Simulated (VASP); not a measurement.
Input of a VASP 6.6.1 run:

The input INCAR:

```
SYSTEM = RaH2
  ALGO = Normal
  EDIFF = 1E-7
  ENCUT = 520
  ISIF = 2
  ISMEAR = 0
  LASPH = .TRUE.
  LCHARG = .TRUE.
  LELF = .TRUE.
  LREAL = .FALSE.
  LVHAR = .TRUE.
  LWAVE = .FALSE.
  NBANDS = 13
  NELM = 100
  PREC = Accurate
  SIGMA = 0.05
```

Contents of KPOINTS:

```
k-points
0
G
  8 8 8
  0 0 0
```

The input POSCAR:

```
RaH2
1.0
    0.0000000000      3.3210016574      3.3210016574
    3.3210016574      0.0000000000      3.3210016574
    3.3210016574      3.3210016574      0.0000000000
Ra H
1 2
Direct
    0.0000000000      0.0000000000      0.0000000000
    0.2500000000      0.2500000000      0.2500000000
    0.7500000000      0.7500000000      0.7500000000
```

Potentials or basis: VASP PAW LDA potentials, release 64 (Ra_sv, H).

Run with:

```bash
$ cat potpaw_LDA.64/Ra_sv/POTCAR potpaw_LDA.64/H/POTCAR > POTCAR
$ mpirun -np 1 vasp_std > vasp.out
```

Task: Predict the pressure.

Result: -2.8 GPa.

Task: What does it give for the band gap on the k mesh?

Result: 1.21 eV (least direct gap 1.59 eV).

Caveat: spin-orbit coupling is left out, which moves the levels of the heavy elements. A k mesh can miss the band edges.

Cost: the LDA single point behind this (3 atoms in its input) needed 31 s of wall time on one MPI rank of AMD EPYC 9R45 (Zen 5). The host was shared with other jobs, which can slow a run.
